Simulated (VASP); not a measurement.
Set up this calculation in VASP 6.6.1, as the native input.

* Task: relaxation of cell and atoms
* Functional: LDA
* Potentials or basis: VASP PAW LDA potentials, release 64 (C)
* Cutoff: 600 eV
* k mesh: 18 × 18 × 18
* Occupations: gaussian, width 0.02 eV
* Spin: no spin polarisation
* Target pressure: 6 GPa
* Dipole correction: no
* Further INCAR settings: ALGO = Normal; EDIFF = 1e-07; IBRION = 2; EDIFFG = -0.004; NSW = 70; ISIF = 3

The structure of C lies in POSCAR:

```
C
1.0
    0.0000000000      1.7609152173      1.7609152173
    1.7609152173      0.0000000000      1.7609152173
    1.7609152173      1.7609152173      0.0000000000
C
2
Direct
    0.0000000000      0.0000000000      0.0000000000
    0.2500000000      0.2500000000      0.2500000000
```

The input as run:

INCAR

```
SYSTEM = C
  PREC = Accurate
  ENCUT = 600
  EDIFF = 1E-7
  ISMEAR = 0
  SIGMA = 0.02
  LREAL = .False.
  LASPH = .True.
  NELM = 120
  ALGO = Normal
  ISIF = 3
  LWAVE = .False.
  LCHARG = .False.
  GGA = CA
  IBRION = 2
  NSW = 70
  EDIFFG = -0.004
  PSTRESS = 60.0
  GGA_COMPAT = .False.
  NELMIN = 4
```

KPOINTS

```
Automatic mesh
0
Gamma
  18 18 18
  0 0 0
```

Potentials or basis: VASP PAW LDA potentials, release 64 (C).

Run with:

```sh
$ cat potpaw_LDA.64/C/POTCAR > POTCAR
$ mpirun -np 1 vasp_std > vasp.out
```

Results of the run:

```yaml
Relaxed_volume: 5.45 Å³/atom
Relaxed_cell: a = 2.488 Å, b = 2.488 Å, c = 2.488 Å, α = 60.00°, β = 60.00°, γ = 60.00°
Space_group_after_relaxing_to_0.1_Å: Fd-3m (No. 227)
Energy_change_on_relaxing_the_run_minimises_the_enthalpy: +0.4 meV/atom
Ionic_steps: 3
Pressure_after_relaxing: 6.0 GPa
Band_gap_on_the_k_mesh: 4.21 eV (least direct gap 5.66 eV)
```

Caveat: the cell is relaxed towards a set pressure, so the run minimises the enthalpy, not the energy.

Wall time 26 s on 1 thread of Intel Xeon 8481C, with other jobs on the host, peak memory 0.12 GiB.
